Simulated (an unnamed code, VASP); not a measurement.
**One calculation of LaH3O3, two programs**

```
La H O
1.0
     6.32500    0.00000    0.00000
    -3.16250    5.47761    0.00000
     0.00000    0.00000    3.76143
La H O
2 6 6
Cartesian
  0.0000 3.6517 1.1492
  3.1625 1.8259 3.0299
  3.1470 3.9721 1.4126
  5.0289 0.7662 1.4126
  1.3116 0.7394 1.4126
  0.0155 1.5055 3.2933
  -1.8664 4.7115 3.2933
  1.8509 4.7382 3.2933
  3.8649 3.3975 1.0675
  4.1724 0.4317 1.0675
  1.4502 1.6484 1.0675
  -0.7024 2.0801 2.9482
  -1.0099 5.0459 2.9482
  1.7123 3.8292 2.9482
```

Alike in both runs: task electric field gradients; functional LDA; k mesh 6 × 6 × 6; no spin polarisation.

|  | VASP | unnamed code |
| --- | --- | --- |
| version | VASP 6.6.1 | unnamed code |
| potentials or method | VASP PAW LDA potentials, release 64 (La, H, O) | scalar-relativistic, plane waves, PAW |
| plane-wave cutoff (eV) | 520 | 420 |
| occupations | gaussian, width 0.01 eV | fixed |
| valence electrons in the cell | 64 | 64 |

VASP gave:

```
gap on the k mesh at the Fermi level (eV)                     : 4.12
least direct gap on the mesh (eV)                             : 4.12
pressure (GPa)                                                : 0.2
traceless stress, the component that is largest in VASP (GPa) : -0.24
rms of the force components (eV/Å)                            : 0.096
size of Vzz on the site where it differs most (V/Å²)          : 109.3
```

Problem. What did the unnamed code give for the same quantities?

Solution. gap on the k mesh at the Fermi level (eV): 4.15; least direct gap on the mesh (eV): 4.15; pressure (GPa): 0.0; traceless stress, the component that is largest in VASP (GPa): 0.01; rms of the force components (eV/Å): 0.000; size of Vzz on the site where it differs most (V/Å²): 111.2.

LDA's correlation is that of Perdew and Zunger in VASP and of Perdew and Wang (1992) in the unnamed code. Atom by atom the forces differ by 0.096 eV/Å (rms over components).

Spin-orbit coupling is off throughout.

Run times:

- unnamed code: 25 s of wall time on 4 threads of an Arm Neoverse N1, started by `dft run input.yaml --threads 4 --pin off --max-ram 10240MiB --backend cpu --events-out ev --progress --plain --runs-dir out`.

Each run was timed once on a host shared with other jobs, which can slow it. A run may also have computed things that aren't shown. The unnamed code was a development build. These times show the scale of the cost.
